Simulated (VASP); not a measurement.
Input of a VASP 6.6.1 run:

INCAR

```
  PREC = Accurate
  ENCUT = 520
  EDIFF = 1E-6
  ISMEAR = 0
  SIGMA = 0.1
  LREAL = F
  LASPH = T
  NELM = 80
  ALGO = Normal
  ISIF = 2
  LWAVE = F
  LCHARG = T
  GGA = PE
  LELF = T
  LVHAR = T
  NBANDS = 50
```

KPOINTS

```
regular mesh
0
Gamma
  8 8 6
```

Contents of POSCAR:

```
Cu5SnO2
1.0
    4.3157132474      0.0000000000      0.0000000000
    0.0000000000      4.3157132474      0.0000000000
    0.0000000000      0.0000000000      6.3667680463
Cu Sn O
5 1 2
Direct
    0.5000000000      0.0000000000      0.3140017175
    0.5000000000      0.0000000000      0.6859982825
    0.0000000000      0.5000000000      0.3140017175
    0.0000000000      0.5000000000      0.6859982825
    0.5000000000      0.5000000000      0.5000000000
    0.0000000000      0.0000000000      0.0000000000
    0.5000000000      0.0000000000      0.0000000000
    0.0000000000      0.5000000000      0.0000000000
```

Potentials or basis: VASP PAW PBE potentials, release 64 (Cu, Sn_d, O).

The run is started by

```sh
$ cat potpaw_PBE.64/Cu/POTCAR potpaw_PBE.64/Sn_d/POTCAR potpaw_PBE.64/O/POTCAR > POTCAR
$ mpirun -np 1 vasp_std > vasp.out
```

**Question.** What does it give for the pressure?

**Answer.** 0.3 GPa.

**Question.** What does it give for the band gap on the k mesh?

**Answer.** Zero (an odd number of electrons rules out a gap without spin polarisation).

**Question.** Predict the largest force.

**Answer.** 0.017 eV/Å.

Stress tensor (GPa, compression positive):
```
0.23 0.00 0.00
0.00 0.23 0.00
0.00 0.00 0.55
```

Caveat: spin-orbit coupling is left out, which moves the levels of the heavy elements. With open d or f shells a metallic result of PBE can be an artefact of self-interaction; +U or a hybrid may open a gap.

Cost: the PBE single point behind this (8 atoms in its input) took 11 min (wall time) on one MPI rank of AMD EPYC 7R13. The host was shared with other jobs.
